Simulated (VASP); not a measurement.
Crystal: MnSe.

```
Mn Se
1.0
     0.00000    2.72000    2.72000
     2.72000    0.00000    2.72000
     2.72000    2.72000    0.00000
Mn Se
1 1
Direct
  0.00000 0.00000 0.00000
  0.50000 0.50000 0.50000
```

Base run:

| Property | Result |
| --- | --- |
| Program | VASP 6.6.1 |
| Functional | PBEsol |
| Potentials or basis | VASP PAW PBE potentials, release 64 (Mn_pv, Se) |
| Cutoff | 500 eV |
| k mesh | 10 × 10 × 10 |
| Occupations | fermi-dirac, width 0.1 eV |
| Spin | collinear spin, ferromagnetic start |
| Starting moments | [4.0, 0.0] μB |

Its results: pressure -5.2 GPa; net moment 4.68 μB per cell; site moments Mn +4.23; Se +0.09 μB.

**Question.** The run is repeated on the same cell with these changes: functional from PBEsol to BLYP. What comes out?

**Answer.** Pressure 2.4 GPa; net moment 4.60 μB per cell; site moments Mn +4.16; Se +0.11 μB.

BLYP binds less tightly than PBEsol, so the same cell stands under more pressure.

Caveats: the PAW data sets were made with another functional, which shifts forces and pressure a little; a cell with one magnetic atom can't hold antiferromagnetic order, which such compounds often take; the cell stands under tension (at least some runs).

Wall time of the runs with 2 atoms in the input: PBEsol single point, 2.5 min; BLYP single point, 3 min. They ran on one MPI rank of Intel Xeon 8481C. Launch command: `mpirun -np 1 vasp_std > vasp.out`. The times give a sense of scale, and aren't a controlled comparison. The hosts were shared, so the times are rough.
